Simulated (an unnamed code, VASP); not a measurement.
Si: VASP beside the unnamed code

Contents of INCAR:

```
SYSTEM = Si
ALGO = Normal
DIPOL = 0.5 0.5 0.500
EDIFF = 1E-7
ENCUT = 520
GGA = PE
IDIPOL = 3
ISIF = 2
ISMEAR = 0
LASPH = .True.
LCHARG = .False.
LDIPOL = .True.
LREAL = .False.
LWAVE = .False.
NBANDS = 11
NELM = 100
PREC = Accurate
SIGMA = 0.1
```

The input KPOINTS:

```
k-points
0
Gamma
  15 15 1
  0 0 0
```

File POSCAR:

```
Si
1.0
    3.8130000000      0.0000000000      0.0000000000
   -1.9065000000      3.3021548646      0.0000000000
    0.0000000000      0.0000000000     28.0000000000
Si
2
Direct
    0.3333333333      0.6666666667      0.5101964286
    0.6666666667      0.3333333333      0.4898035714
```

Input for the unnamed code:

```yaml
crystal:
  lattice:
    - [3.813, 0.0, 0.0]
    - [-1.9065, 3.3021548646, 0.0]
    - [0.0, 0.0, 28.0]
  atoms:
    - { symbol: Si, position: [0.3333333333, 0.6666666667, 0.5101964286] }
    - { symbol: Si, position: [0.6666666667, 0.3333333333, 0.4898035714] }
  periodic: [true, true, false]
basis:
  ecutwfc: 420
kpoints:
  mp_grid: { grid: [15, 15, 1] }
hamiltonian:
  xc: pbe
  pseudopotentials: { kind: paw, paw: { folder: soft_1 } }
scf:
  occupations: { method: gaussian, width: 0.1 }
output:
  forces: true
  stress: true
  eigenvalues: true
```

Alike in both runs: task single point; functional PBE; k mesh 15 × 15 × 1; occupations gaussian, width 0.1 eV; no spin polarisation.

```csv
,VASP,unnamed code
version,VASP 6.6.1,unnamed code
potentials or method,"VASP PAW PBE potentials, release 64 (Si)","scalar-relativistic, plane waves, PAW"
plane-wave cutoff (eV),520,420
valence electrons in the cell,8,8
```

```csv
,VASP,unnamed code,unnamed code less VASP
gap on the k mesh at the Fermi level (eV),none,none,-
rms of the force components (eV/Å),0.102,0.097,-0.0044
```

Atom by atom the forces differ by 0.004 eV/Å (rms over components). A gap of «none» marks a metal or a gap that the smearing closes.

Cost of the runs:

|  | VASP | unnamed code |
| --- | --- | --- |
| wall time | not given | 5.9 s |
| run on | 1 core | 1 thread |
| processor | AMD EPYC 9R45 (Zen 5) | Arm Neoverse V1 |
| launch command | `mpirun -np 1 vasp_std > vasp.out` | `dft run input.yaml --threads 1 --pin off --max-ram 3072MiB --backend cpu --events-out ev --progress --plain --runs-dir out` |

Each time is that of a single run on a shared host, so it is rough. A time includes anything else that the run computed. The unnamed code was a development build.
